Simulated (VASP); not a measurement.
# TiAl3 (I4/mmm) in VASP: further runs

Runs on TiAl3. Level: LDA. Tasks: single point.

Everything below comes from runs of VASP 6.6.1. Logs are shortened: lines on timing, memory, paths and dates and some standing lists are left out, and cuts for length are marked.

## Step 1: The cell of the first run

Symmetry: I4/mmm, No. 139, tetragonal system. Conventional cell: a = 3.914 Å, b = 3.914 Å, c = 8.330 Å, α = 90.00°, β = 90.00°, γ = 90.00°. Within 3.6 Å of Ti (site symmetry 4/mmm) lie 12 Al at 2.77 to 2.86 Å. Within 3.6 Å of Al (site symmetry 4/mmm) lie 4 Ti at 2.77 Å and 8 Al at 2.86 Å. Al (site symmetry -4m2) has 8 Al at 2.77 to 2.86 Å and 4 Ti at 2.86 Å within 3.6 Å.

## Step 2: Single point, LDA (15.95 Å³/atom)

Contents of INCAR:

```
PREC     = Accurate       # precision mode
ENCUT    = 550            # plane-wave cutoff, eV
EDIFF    = 1E-6           # SCF threshold, eV
ISMEAR   = 0              # smearing method
SIGMA    = 0.15           # smearing width, eV
LREAL    = False          # projectors in reciprocal space
LASPH    = True           # aspherical terms in the spheres
NELM     = 300            # most SCF steps
ALGO     = All            # electronic algorithm
ISIF     = 2              # what is computed and relaxed
LWAVE    = False          # write WAVECAR
LCHARG   = False          # write CHGCAR
NBANDS   = 18             # bands
GGA_COMPAT= False        
ISEARCH  = 1            
KPAR     = 4
```

Contents of KPOINTS:

```
Automatic mesh
0
Gamma
  16 16 16
```

Contents of POSCAR:

```
TiAl3
1.0
   -1.9568920595      1.9568920595      4.1648533702
    1.9568920595     -1.9568920595      4.1648533702
    1.9568920595      1.9568920595     -4.1648533702
Ti Al
1 3
Direct
    0.0000000000      0.0000000000      0.0000000000
    0.5000000000      0.5000000000      0.0000000000
    0.7500000000      0.2500000000      0.5000000000
    0.2500000000      0.7500000000      0.5000000000
```

Potentials or basis: VASP PAW LDA potentials, release 64 (Ti_sv, Al).

Started as:

```bash
$ cat potpaw_LDA.64/Ti_sv/POTCAR potpaw_LDA.64/Al/POTCAR > POTCAR
$ mpirun -np 4 vasp_std > vasp.out
```

OUTCAR:

```text
PREC = Accurate
   ENCUT = 550
   EDIFF = 1E-6
   ISMEAR = 0
   LREAL = False
   LASPH = True
   NELM = 300
   ISIF = 2

 ion  position               nearest neighbor table
   1  0.000  0.000  0.000-   2 2.77   2 2.77   2 2.77   2 2.77   4 2.86   3 2.86   4 2.86   4 2.86
                             3 2.86   3 2.86   4 2.86   3 2.86
   2  0.500  0.500  0.000-   1 2.77   1 2.77   1 2.77   1 2.77   4 2.86   3 2.86   4 2.86   3 2.86
                             4 2.86   4 2.86   3 2.86   3 2.86
   3  0.750  0.250  0.500-   4 2.77   4 2.77   4 2.77   4 2.77   2 2.86   1 2.86   2 2.86   1 2.86
                             2 2.86   2 2.86   1 2.86   1 2.86
   4  0.250  0.750  0.500-   3 2.77   3 2.77   3 2.77   3 2.77   2 2.86   1 2.86   2 2.86   2 2.86
                             1 2.86   1 2.86   2 2.86   1 2.86

  LATTYP: Found a body centered tetragonal cell.
 ALAT       =     3.9137841190
 C/A-ratio  =     2.1283000000

  Lattice vectors:

 A1 = (  -1.9568920595,   1.9568920595,   4.1648533702)
 A2 = (   1.9568920595,  -1.9568920595,   4.1648533702)
 A3 = (   1.9568920595,   1.9568920595,  -4.1648533702)

Analysis of symmetry for initial positions (statically):
=====================================================================
 Subroutine PRICEL returns:
 Original cell was already a primitive cell.

 Routine SETGRP: Setting up the symmetry group for a
 body centered tetragonal supercell.

 Subroutine GETGRP returns: Found 16 space group operations
 (whereof 16 operations were pure point group operations)
 out of a pool of 16 trial point group operations.

The static configuration has the point symmetry D_4h.

Analysis of symmetry for dynamics (positions and initial velocities):
=====================================================================
 Subroutine PRICEL returns:
 Original cell was already a primitive cell.

 Routine SETGRP: Setting up the symmetry group for a
 body centered tetragonal supercell.

 Subroutine GETGRP returns: Found 16 space group operations
 (whereof 16 operations were pure point group operations)
 out of a pool of 16 trial point group operations.

The dynamic configuration has the point symmetry D_4h.

 Subroutine INISYM returns: Found 16 space group operations
 (whereof 16 operations are pure point group operations),
 and found     1 'primitive' translations

----------------------------------------------------------------------------------------

                                     Primitive cell

  volume of cell :      63.7960

  direct lattice vectors                    reciprocal lattice vectors
    -1.956892059  1.956892059  4.164853370     0.000000000  0.255507194  0.120052246
     1.956892059 -1.956892059  4.164853370     0.255507194  0.000000000  0.120052246
     1.956892059  1.956892059 -4.164853370     0.255507194  0.255507194  0.000000000

  length of vectors
     5.000485642  5.000485642  5.000485642     0.282305629  0.282305629  0.361341740

  position of ions in fractional coordinates (direct lattice)
     0.000000000  0.000000000  0.000000000
     0.500000000  0.500000000  0.000000000
     0.750000000  0.250000000  0.500000000
     0.250000000  0.750000000  0.500000000

  ion indices of the primitive-cell ions
   primitive index   ion index
                 1           1
                 2           2
                 3           3
                 4           4

----------------------------------------------------------------------------------------

 KPOINTS: Automatic mesh

Automatic generation of k-mesh.
 Grid dimensions read from file:
 generate k-points for:   16   16   16

 Generating k-lattice:

  Cartesian coordinates                     Fractional coordinates (reciprocal lattice)
     0.000000000  0.015969200  0.007503265     0.062500000  0.000000000  0.000000000
     0.015969200  0.000000000  0.007503265     0.000000000  0.062500000  0.000000000
     0.015969200  0.015969200  0.000000000     0.000000000  0.000000000  0.062500000

  Length of vectors
     0.017644102  0.017644102  0.022583859

  Shift w.r.t. Gamma in fractional coordinates (k-lattice)
     0.000000000  0.000000000  0.000000000

 Subroutine IBZKPT returns following result:
 ===========================================

 Found    349 irreducible k-points:

 Following reciprocal coordinates:
            Coordinates               Weight
  0.000000  0.000000  0.000000      1.000000
  0.062500  0.000000 -0.000000      8.000000
  0.125000  0.000000 -0.000000      8.000000
  0.187500  0.000000  0.000000      8.000000
  0.250000  0.000000 -0.000000      8.000000
  0.312500  0.000000  0.000000      8.000000
[... 16 lines left out ...]
 -0.125000  0.062500  0.000000     16.000000
 -0.062500  0.062500  0.000000      4.000000
 [... further k-points ...]
   k-points           NKPTS =    349   k-points in BZ     NKDIM =    349   number of bands    NBANDS=     18
   number of dos      NEDOS =    301   number of ions     NIONS =      4
   total plane-waves  NPLWV =  64000
   dimension x,y,z NGX =    40 NGY =   40 NGZ =   40
   dimension x,y,z NGXF=    80 NGYF=   80 NGZF=   80
   ions per type =               1   3
   NGX,Y,Z   is equivalent  to a cutoff of  13.30, 13.30, 13.30 a.u.
   NGXF,Y,Z  is equivalent  to a cutoff of  26.60, 26.60, 26.60 a.u.
 SYSTEM =  unknown system
   PREC   = accura    normal or accurate (medium, high low for compatibility)
   ISTART =      0    job   : 0-new  1-cont  2-samecut
   ICHARG =      2    charge: 1-file 2-atom 10-const
   ISPIN  =      1    spin polarized calculation?
   LNONCOLLINEAR =      F non collinear calculations
   LSORBIT =      F    spin-orbit coupling
   LASPH  =      T    aspherical Exc in radial PAW
   ENCUT  =  550.0 eV  40.42 Ry    6.36 a.u.   9.56  9.56  9.56*2*pi/ulx,y,z
   NELM   =    300;   NELMIN=  2; NELMDL= -5     # of ELM steps
   EDIFF  = 0.1E-05   stopping-criterion for ELM
   LREAL  =      F    real-space projection
   EDIFFG = 0.1E-04   stopping-criterion for IOM
   NSW    =      0    number of steps for IOM
   IBRION =     -1    ionic relax: 0-MD 1-quasi-New 2-CG
   NFREE  =      0    steps in history (QN), initial steepest desc. (CG)
   ISIF   =      2    stress and relaxation
   ISYM   =      2    0-nonsym 1-usesym 2-fastsym
   POTIM  = 0.5000    time-step for ionic-motion
   TEBEG  =    0.0;   TEEND  =   0.0 temperature during run
   PSTRESS=    0.0 pullay stress
   NELECT =      21.0000    total number of electrons
   NUPDOWN=      -1.0000    fix difference up-down
   EMIN   =  10.00;   EMAX   =-10.00  energy-range for DOS
   EFERMI =   0.00;   METHOD = LEGACY
   ISMEAR =     0;   SIGMA  =   0.15  broadening in eV -4-tet -1-fermi 0-gaus
   EFERMI_NEDOS =   21; number of points for ismear=-14 and -15
   IALGO  =     58    algorithm
   IMIX   =      4    mixing-type and parameters
     AMIX     =   0.40;   BMIX     =  1.00
     AMIX_MAG =   1.60;   BMIX_MAG =  1.00
  volume/ion in A,a.u.               =      15.95       107.63
  Fermi-wavevector in a.u.,A,eV,Ry     =   1.130360  2.136071 17.384351  1.277714
  Thomas-Fermi vector in A             =   2.267056
   LORBIT       =      0    0 simple, 1 ext, 2 COOP (PROOUT), +10 PAW based schemes
   GGA     = CA    functional components
   LHFCALC =     F    Hartree Fock is set to
   AEXX    =    0.0000 exact exchange contribution
   IVDW    =     0    specifies the selected vdW correction
   LEPSILON=     F    determine dielectric tensor
   LRPA    =     F    only Hartree local field effects (RPA)
 non-spin polarized calculation
 Gauss-broadening in eV      SIGMA  =   0.15
  energy-cutoff  :      550.00
  volume of cell :       63.80
 maximum number of plane-waves:      1911
 NGX is ok and might be reduce to    40

 number of electron      21.0000000 magnetization

 Free energy of the ion-electron system (eV)
  ---------------------------------------------------
  ext. energy  EPLUGINS =         0.00000000
  ---------------------------------------------------
  free energy    TOTEN  =       -22.68469922 eV

  energy without entropy =      -22.66079874  energy(sigma->0) =      -22.67274898

 E-fermi :   7.9564     XC(G=0): -10.9050

 val. band max:        7.9548370611   @ k =  -0.3750  -0.3750   0.1875
 cond. band min:       7.9563638634   @ k =  -0.3125  -0.3125   0.3125
 fundamental gap:      0.0015268023
 Fermi energy:         7.9564293698

 k-point     1 :       0.0000    0.0000    0.0000
  band No.  band energies     occupation
      1     -47.8655      2.00000
      2     -24.5725      2.00000
      3     -24.5725      2.00000
      4     -24.4740      2.00000
      5      -2.0309      2.00000
      6       5.4887      2.00000
[... 10 lines left out ...]
     17      11.7665      0.00000
     18      11.9410      0.00000

 k-point     2 :       0.0625    0.0000   -0.0000
  band No.  band energies     occupation
      1     -47.8654      2.00000
      2     -24.5734      2.00000
      3     -24.5725      2.00000
      4     -24.4740      2.00000
      5      -1.9835      2.00000
      6       5.2136      2.00000
[... 10 lines left out ...]
     17      11.9875      0.00000
     18      12.1644      0.00000

 k-point     3 :       0.1250    0.0000   -0.0000
  band No.  band energies     occupation
      1     -47.8653      2.00000
      2     -24.5758      2.00000
      3     -24.5723      2.00000
      4     -24.4740      2.00000
      5      -1.8418      2.00000
      6       4.8203      2.00000
[... 10 lines left out ...]
     17      12.0139      0.00000
     18      12.6489      0.00000

 k-point     4 :       0.1875    0.0000    0.0000
  band No.  band energies     occupation
      1     -47.8652      2.00000
      2     -24.5794      2.00000
      3     -24.5721      2.00000
      4     -24.4739      2.00000
      5      -1.6074      2.00000
      6       4.3517      2.00000
[... 375 lines left out ...]
      4     -24.4737      2.00000
      5      -1.6110      2.00000
      6       4.6160      2.00000
[... 10 lines left out ...]
     17      12.0666      0.00000
     18      13.1624      0.00000

 k-point    23 :      -0.1250    0.0625    0.0000
  band No.  band energies     occupation
      1     -47.8653      2.00000
      2     -24.5757      2.00000
      3     -24.5731      2.00000
      4     -24.4738      2.00000
      5      -1.8285      2.00000
      6       5.1654      2.00000
[... 10 lines left out ...]
     17      11.9616      0.00000
     18      12.7248      0.00000

 k-point    24 :      -0.0625    0.0625    0.0000
  band No.  band energies     occupation
      1     -47.8654      2.00000
      2     -24.5734      2.00000
      3     -24.5733      2.00000
      4     -24.4739      2.00000
      5      -1.9532      2.00000
      6       5.5508      2.00000
[... 10 lines left out ...]
     17      11.9241      0.00000
     18      12.1684      0.00000

 [... further k-points ...]
[... 5 lines left out ...]
  --------------------------------------------------------------------------------------
  -------------------------------------------------------------------------------------
  Total       -3.2743898     -3.2743898      0.2424023      0.0000000      0.0000000      0.0000000
  in kB      -82.2332597    -82.2332597      6.0877091      0.0000000      0.0000000      0.0000000
  external PRESSURE =     -52.7929368 kB  Pullay stress =       0.0000000 kB

 VOLUME and BASIS-vectors are now :
 -----------------------------------------------------------------------------
  energy-cutoff  :      550.00
  volume of cell :       63.80
      direct lattice vectors                 reciprocal lattice vectors
    -1.956892059  1.956892059  4.164853370     0.000000000  0.255507194  0.120052246
     1.956892059 -1.956892059  4.164853370     0.255507194  0.000000000  0.120052246
     1.956892059  1.956892059 -4.164853370     0.255507194  0.255507194  0.000000000

 POSITION                                       TOTAL-FORCE (eV/Angst)
 -----------------------------------------------------------------------------------
      0.00000      0.00000      0.00000        -0.000000      0.000000      0.000000
      0.00000      0.00000      4.16485        -0.000000      0.000000      0.000000
     -0.00000      1.95689      2.08243         0.000000     -0.000000     -0.000000
      1.95689     -0.00000      2.08243         0.000000      0.000000      0.000000
 -----------------------------------------------------------------------------------
    total drift:                               -0.000000     -0.000000      0.000000

  FREE ENERGIE OF THE ION-ELECTRON SYSTEM (eV)
  ---------------------------------------------------
  free  energy   TOTEN  =       -22.6846992153 eV

  energy  without entropy=      -22.6607997395  energy(sigma->0) =      -22.67274948
```

Wall time 2.1 min (4 MPI ranks of Intel Xeon Platinum 8488C (Sapphire Rapids), shared host); peak memory 0.87 GiB.

Results:

```yaml
Free_energy: -22.6847 eV
Pressure: -5.3 GPa
Band_gap_on_the_k_mesh: zero (an odd number of electrons rules out a gap without spin polarisation)
```

Stress tensor (GPa, compression positive):
```
-8.22  0.00  0.00
 0.00 -8.22  0.00
 0.00  0.00  0.61
```

Levels at points of the mesh, in eV from the Fermi level:
| k point | band 7 | band 8 | band 9 | band 10 | band 11 | band 12 | band 13 | band 14 | band 15 | band 16 |
| --- | --- | --- | --- | --- | --- | --- | --- | --- | --- | --- |
| (0.00, 0.00, 0.00) | -2.19 | -1.47 | -1.38 | -1.38 | 0.73 | 1.49 | 1.49 | 1.99 | 2.25 | 3.81 |
| (0.50, 0.00, 0.00) | -3.47 | -2.72 | -1.21 | -0.15 | 0.38 | 1.57 | 1.83 | 2.66 | 2.77 | 4.38 |
| (0.50, 0.50, 0.00) | -4.43 | -3.64 | -2.74 | -2.07 | -0.86 | 1.56 | 1.70 | 2.82 | 3.01 | 3.21 |
| (0.50, 0.50, 0.50) | -2.21 | -1.18 | -1.18 | -0.23 | 0.63 | 0.63 | 0.88 | 3.06 | 4.41 | 6.01 |

Caveat: the stress differs along the axes, from -8 to 1 GPa.

## Step 3: Single point, LDA (15.95 Å³/atom)

Contents of INCAR:

```
PREC = Accurate
ENCUT = 520
EDIFF = 1E-7
ISMEAR = 0
SIGMA = 0.15
LREAL = F
LASPH = T
NELM = 100
ALGO = Fast
ISIF = 2
LWAVE = F
LCHARG = T
LELF = T
LVHAR = T
NBANDS = 18
```

Contents of KPOINTS:

```
regular mesh
0
Gamma
  16 16 16
```

Contents of POSCAR:

```
TiAl3
1.0
   -1.8716596153      1.8716596153      4.5528120142
    1.8716596153     -1.8716596153      4.5528120142
    1.8716596153      1.8716596153     -4.5528120142
Ti Al
1 3
Direct
    0.0000000000      0.0000000000      0.0000000000
    0.5000000000      0.5000000000      0.0000000000
    0.7500000000      0.2500000000      0.5000000000
    0.2500000000      0.7500000000      0.5000000000
```

Potentials or basis: VASP PAW LDA potentials, release 64 (Ti_sv, Al).

Started as:

```bash
$ cat potpaw_LDA.64/Ti_sv/POTCAR potpaw_LDA.64/Al/POTCAR > POTCAR
$ mpirun -np 1 vasp_std > vasp.out
```

Run time: 23 min. Hardware: 1 thread of AMD EPYC 7R13 (Zen 3), shared host; peak memory 0.46 GiB.

Results (log left out):

| Property | Result |
| --- | --- |
| Free energy | -22.6025 eV |
| Pressure | -4.3 GPa |
| Band gap on the k mesh | zero (an odd number of electrons rules out a gap without spin polarisation) |

Stress tensor (GPa, compression positive):
```
  0.44   0.00   0.00
  0.00   0.44   0.00
  0.00   0.00 -13.90
```

Levels at points of the mesh, in eV from the Fermi level:
```csv
k point,band 7,band 8,band 9,band 10,band 11,band 12,band 13,band 14,band 15,band 16
"(0.00, 0.00, 0.00)",-3.10,-1.26,-0.93,-0.93,0.91,2.17,2.17,2.37,2.72,3.17
"(0.50, 0.00, 0.00)",-3.64,-3.25,-0.83,-0.52,0.65,1.91,2.46,2.56,3.30,4.08
"(0.50, 0.50, 0.00)",-4.26,-3.73,-2.43,-2.38,-1.12,1.86,2.04,2.27,2.53,2.64
"(0.50, 0.50, 0.50)",-1.69,-0.47,-0.47,-0.33,0.75,0.75,0.98,2.95,4.65,4.91
```

Caveat: the stress differs along the axes, from -14 to 0 GPa.
